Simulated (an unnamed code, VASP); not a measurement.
## Two plane-wave programs on AgBr

```
CELL_PARAMETERS angstrom
0.00000 2.87015 2.87015
2.87015 0.00000 2.87015
2.87015 2.87015 0.00000
ATOMIC_POSITIONS crystal
Ag 0.00000 0.00000 0.00000
Br 0.50000 0.50000 0.50000
```

Alike in both runs: functional RPBE; k mesh 8 × 8 × 8; occupations fermi-dirac, width 0.05 eV; no spin polarisation.

|  | VASP | unnamed code |
| --- | --- | --- |
| version | VASP 6.6.1 | unnamed code |
| potentials or method | VASP PAW PBE potentials, release 64 (Ag, Br) | unnamed-code PAW |
| plane-wave cutoff (eV) | 500 | 420 |
| valence electrons in the cell | 18 | 26 |
| task | single point | band structure |

|  | VASP | unnamed code | unnamed code less VASP |
| --- | --- | --- | --- |
| gap on the k mesh at the Fermi level (eV) | 0.84 | 0.84 | +0.006 |
| least direct gap on the mesh (eV) | 2.78 | 2.78 | +0.003 |
| pressure (GPa) | 5.1 | 5.1 | +0.05 |

VASP's potentials were made for PBE, not for RPBE. VASP's potentials hold 18 valence electrons a cell and the unnamed code's 26, so a difference there can come from the potentials and not from the codes.

How long it took:

|  | VASP | unnamed code |
| --- | --- | --- |
| wall time | not given | 2.4 s |
| run on | 1 core | 2 threads |
| processor | Intel Xeon 8259CL | AMD EPYC 7B13 (Zen 3) |
| launch command | `mpirun -np 1 vasp_std > vasp.out` | `dft run input.yaml --threads 2 --pin off --max-ram 5120MiB --backend cpu --events-out ev --progress --plain --runs-dir out` |

Each run was timed once on a shared host, so it is rough. A time includes anything else that the run computed. The unnamed code was a development build. These times show the scale of the cost.
